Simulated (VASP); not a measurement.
Input of a VASP 6.6.1 run:

Contents of POSCAR:

```
P
1.0
    1.6538346590     -5.4984059606      0.0000000000
    1.6538346590      5.4984059606      0.0000000000
    0.0000000000      0.0000000000      4.5468944061
P
4
Direct
    0.0955109276      0.9044890724      0.9118095445
    0.5955109276      0.4044890724      0.5881904555
    0.9044890724      0.0955109276      0.0881904555
    0.4044890724      0.5955109276      0.4118095445
```

File INCAR.step1:

```
SYSTEM = P
PREC     = Accurate       ! precision mode
ENCUT    = 520            ! plane-wave cutoff, eV
ISMEAR   = -1             ! smearing method
SIGMA    = 0.2            ! smearing width, eV
LREAL    = .False.        ! projectors in reciprocal space
LASPH    = .True.         ! aspherical terms in the spheres
NELM     = 60             ! most SCF steps
NBANDS   = 18             ! bands
GGA      = PE             ! functional
ALGO     = Normal         ! electronic algorithm
EDIFF    = 1E-4           ! SCF threshold, eV
LWAVE    = .True.         ! write WAVECAR
LCHARG   = .False.        ! write CHGCAR
```

Contents of INCAR.step2:

```
SYSTEM = P
PREC     = Accurate       ! precision mode
ENCUT    = 520            ! plane-wave cutoff, eV
EDIFF    = 1E-7           ! SCF threshold, eV
ISMEAR   = -1             ! smearing method
SIGMA    = 0.2            ! smearing width, eV
LREAL    = .False.        ! projectors in reciprocal space
LASPH    = .True.         ! aspherical terms in the spheres
NELM     = 60             ! most SCF steps
ALGO     = Normal         ! electronic algorithm
ISIF     = 2              ! what is computed and relaxed
LWAVE    = .False.        ! write WAVECAR
LCHARG   = .False.        ! write CHGCAR
METAGGA  = R2SCAN         ! meta-GGA
LMIXTAU  = .True.       
NBANDS   = 18             ! bands
ISTART   = 1
```

KPOINTS

```
Automatic mesh
0
Gamma
  10 10 7
  0 0 0
```

Potentials or basis: VASP PAW PBE potentials, release 64 (P).

Launch:

```bash
$ cat potpaw_PBE.64/P/POTCAR > POTCAR
$ cp INCAR.step1 INCAR
$ mpirun -np 1 vasp_std > vasp.out
$ cp INCAR.step2 INCAR
$ mpirun -np 1 vasp_std > vasp.out
```

(1) Predict the pressure.

(2) Predict the largest force.

(3) What does it give for the band gap on the k mesh?

Answers

(1) -0.7 GPa.

(2) 0.101 eV/Å.

(3) 0.29 eV.

Caveat: the PAW data sets were made with another functional, which shifts forces and pressure a little.

Timing: the r2SCAN single point behind this (4 atoms in its input) needed 14 min (wall time) on one MPI rank of Intel Xeon 6975P-C (Granite Rapids). The host was shared, so the time is rough.
